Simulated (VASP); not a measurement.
A run of VASP 6.6.1 is set up as follows.

INCAR

```
SYSTEM = SnTe2
ALGO     = Normal         ! electronic algorithm
EDIFF    = 1E-6           ! SCF threshold, eV
ENCUT    = 520            ! plane-wave cutoff, eV
GGA      = PE             ! functional
ISIF     = 2              ! what is computed and relaxed
ISMEAR   = -1             ! smearing method
LASPH    = .True.         ! aspherical terms in the spheres
LCHARG   = .False.        ! write CHGCAR
LREAL    = .False.        ! projectors in reciprocal space
LWAVE    = .False.        ! write WAVECAR
NBANDS   = 20             ! bands
NELM     = 100            ! most SCF steps
PREC     = Accurate       ! precision mode
SIGMA    = 0.086          ! smearing width, eV
```

KPOINTS

```
k-points
0
Gamma
  4 4 4
  0 0 0
```

Contents of POSCAR:

```
SnTe2
1.0
    2.0937810000      1.2088450000      6.3074450000
   -2.0937810000      1.2088450000      6.3074450000
    0.0000000000     -2.4176900000      6.3074450000
Sn Te
1 2
Direct
    0.0012628011     -0.0043901301     -0.0009304154
    0.2640049275      0.2243909468      0.2324048620
    0.7365022007      0.7661137026      0.7720273160
```

Potentials or basis: VASP PAW PBE potentials, release 64 (Sn_d, Te).

Launch:

```bash
$ cat potpaw_PBE.64/Sn_d/POTCAR potpaw_PBE.64/Te/POTCAR > POTCAR
$ mpirun -np 1 vasp_std > vasp.out
```

Question: Estimate the largest force.

Answer: 0.329 eV/Å.

Question: Estimate the band gap on the k mesh.

Answer: Zero (bands 13 and 14 overlap by 0.41 eV).

Question: What does it give for the pressure?

Answer: 1.9 GPa.

Stress tensor (GPa, compression positive):
```
2.64 0.45 0.97
0.45 2.15 0.53
0.97 0.53 0.79
```

Caveat: the k points lie up to 0.44 Å⁻¹ apart; the atoms stand as in a frame of molecular dynamics; semilocal functionals underestimate gaps, so a narrow gap can read as zero; spin-orbit coupling is left out, which moves the levels of the heavy elements.

Timing: the PBE single point behind this (3 atoms in its input) took 71 s (wall time) on one MPI rank of Intel Xeon Platinum 8488C (Sapphire Rapids). The host was shared, so the time is rough.
